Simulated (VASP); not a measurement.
Input of a VASP 6.6.1 run:

The input INCAR:

```
SYSTEM = Fe
ALGO = Normal
EDIFF = 1E-6
EDIFFG = -0.01
ENCUT = 600
GGA = PE
IBRION = 2
ISIF = 3
ISMEAR = 0
ISPIN = 2
LASPH = .TRUE.
LCHARG = .FALSE.
LMAXMIX = 4
LORBIT = 11
LREAL = .FALSE.
LWAVE = .FALSE.
MAGMOM = 2.71
NELM = 150
NSW = 80
PREC = Accurate
SIGMA = 0.1
```

KPOINTS

```
k-points
0
G
  20 20 20
  0 0 0
```

File POSCAR:

```
Fe
1.0
   -1.4755309227      1.4755309227      1.3795553961
    1.4755309227     -1.4755309227      1.3795553961
    1.4755309227      1.4755309227     -1.3795553961
Fe
1
Direct
    0.0000000000      0.0000000000      0.0000000000
```

Potentials or basis: VASP PAW PBE potentials, release 64 (Fe).

Launch:

```console
$ cat potpaw_PBE.64/Fe/POTCAR > POTCAR
$ mpirun -np 1 vasp_std > vasp.out
```

Task: What does it give for the space group after relaxing (to 0.1 Å)?

Result: Im-3m (No. 229).

Task: Predict the site moments.

Result: Fe +2.19 μB.

Task: Estimate the relaxed volume.

Result: 11.35 Å³/atom.

The path:
```tsv
step	energy change (eV)	largest force (eV/Å)	pressure (GPa)	volume (Å³)
1	0.0000	0.0000	-8.17	12.01
2	-0.0198	0.0000	6.54	10.98
3	-0.0247	0.0000	1.50	11.27
4	-0.0307	0.0000	1.27	11.27
5	-0.0321	0.0000	1.20	11.28
6	-0.0323	0.0000	1.19	11.28
7	-0.0323	0.0000	-1.18	11.43
8	-0.0326	0.0000	-0.01	11.35
```

The PBE cell relaxation behind this needed 5.2 min of wall time on one MPI rank of Intel Xeon 6975P-C (Granite Rapids). The host was shared, so the time is rough.
